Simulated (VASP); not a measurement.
A run of VASP 6.6.1 is set up as follows.

The input INCAR:

```
PREC = Accurate ; ENCUT = 520
EDIFF = 1E-6 ; ISMEAR = -1
SIGMA = 0.1 ; LREAL = False
LASPH = True ; NELM = 120
ALGO = Normal ; ISIF = 2
LWAVE = False ; LCHARG = True
GGA = PE ; LELF = True
LVHAR = True ; NBANDS = 48
NELECT = 72.0 ; GGA_COMPAT = False
```

File KPOINTS:

```
Automatic mesh
0
Gamma
  4 4 3
  0.5 0 0.5
```

The input POSCAR:

```
NaSrGeTeO6
1.0
    2.8022260000      4.5933510000     -0.1025310000
   -2.6669360000      4.5152420000      0.0351250000
   -0.1468490000     -0.0415150000      5.7449590000
Sr O Ge Te Na
1 6 1 1 1
Direct
    0.9850840000      0.0486300000      0.9781490000
    0.3874920000      0.6486890000      0.2801560000
    0.9786680000      0.3667940000      0.3046030000
    0.6193190000      0.9837650000      0.3336490000
    0.9674630000      0.6408510000      0.6681140000
    0.6176340000      0.3823150000      0.7090250000
    0.3818120000      0.9753750000      0.6937840000
    0.6659260000      0.6596940000      0.5186110000
    0.2898630000      0.3368710000      0.4949870000
    0.9248490000      0.9767300000      0.4782610000
```

Potentials or basis: VASP PAW PBE potentials, release 64 (Sr_sv, O, Ge_d, Te, Na_pv).

Command:

```console
$ cat potpaw_PBE.64/Sr_sv/POTCAR potpaw_PBE.64/O/POTCAR potpaw_PBE.64/Ge_d/POTCAR potpaw_PBE.64/Te/POTCAR potpaw_PBE.64/Na_pv/POTCAR > POTCAR
$ mpirun -np 1 vasp_std > vasp.out
```

(1) Predict the largest force.

## Answers

(1) 6.069 eV/Å.

Caveat: the cell carries a net charge on a neutralising background, which shifts energy and pressure.

The PBE single point behind this (10 atoms in its input) took 3.3 min of wall time on one MPI rank of Intel Xeon 8481C. The host was shared with other jobs, which can slow a run.
